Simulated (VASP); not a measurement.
**AlN: single point with r2SCAN**

The system is AlN.

```xyz
8
Lattice="-3.1110 0.0000 0.0000 -1.5555 -2.6942 0.0000 -3.4999 -2.0207 9.9560" Properties=species:S:1:pos:R:3 pbc="T T T"
Al   -1.5555   -0.8981    8.9977
Al   -1.5555   -0.8981    4.0197
Al   -3.1110   -1.7961    1.5307
Al   -3.1110   -1.7961    6.5087
N    -1.5555   -0.8981    0.9583
N    -1.5555   -0.8981    5.9363
N    -3.1110   -1.7961    3.4473
N    -3.1110   -1.7961    8.4253
```

This cell differs from its parent crystal: the part above a cut slid along it.

```yaml
Program: VASP 6.6.1
Task: single point
Functional: r2SCAN
Potentials_or_basis: VASP PAW PBE potentials, release 64 (Al, N)
Cutoff: 520 eV
k_mesh: 8 × 8 × 3
Occupations: gaussian, width 0.05 eV
Spin: no spin polarisation
```

The pressure is -2.2 GPa, the largest force is 2.102 eV/Å and the band gap on the k mesh is 3.55 eV (least direct gap 3.99 eV).

Forces on the atoms (eV/Å):
```
Al   0.995  0.574 -0.795
Al  -0.010 -0.006  0.164
Al  -0.352 -0.203  2.062
Al  -0.007 -0.004  0.187
N   -0.484 -0.279 -0.815
N   -0.012 -0.007 -0.219
N    0.007  0.004 -0.182
N   -0.136 -0.079 -0.402
```

Stress tensor (GPa, compression positive):
```
-7.30 -2.75 -3.16
-2.75 -4.12 -1.82
-3.16 -1.82  4.74
```

Levels at points of the mesh, in eV from the valence-band top:
| k point | band 12 | band 13 | band 14 | band 15 | band 16 | band 17 | band 18 | band 19 | band 20 | band 21 |
| --- | --- | --- | --- | --- | --- | --- | --- | --- | --- | --- |
| (0.00, 0.00, 0.00) | -0.85 | -0.83 | -0.63 | -0.48 | 0.00 | 3.99 | 6.19 | 6.98 | 7.22 | 10.26 |
| (0.50, 0.00, 0.00) | -1.97 | -1.86 | -1.66 | -1.13 | -1.01 | 3.82 | 5.85 | 6.18 | 6.88 | 8.18 |
| (0.50, 0.50, 0.00) | -1.98 | -1.84 | -1.82 | -1.03 | -0.84 | 3.73 | 5.92 | 6.12 | 7.17 | 7.92 |

Wall time 4.5 min on 1 thread of Intel(R) Xeon(R) 6975P-C (Granite Rapids), on a shared host, peak memory 0.26 GiB.

Caveat: the cell differs from its parent crystal (the part above a cut slid along it); the stress differs along the axes, from -7 to 5 GPa; the PAW data sets were made with another functional, which shifts forces and pressure a little. A k mesh can miss the band edges.
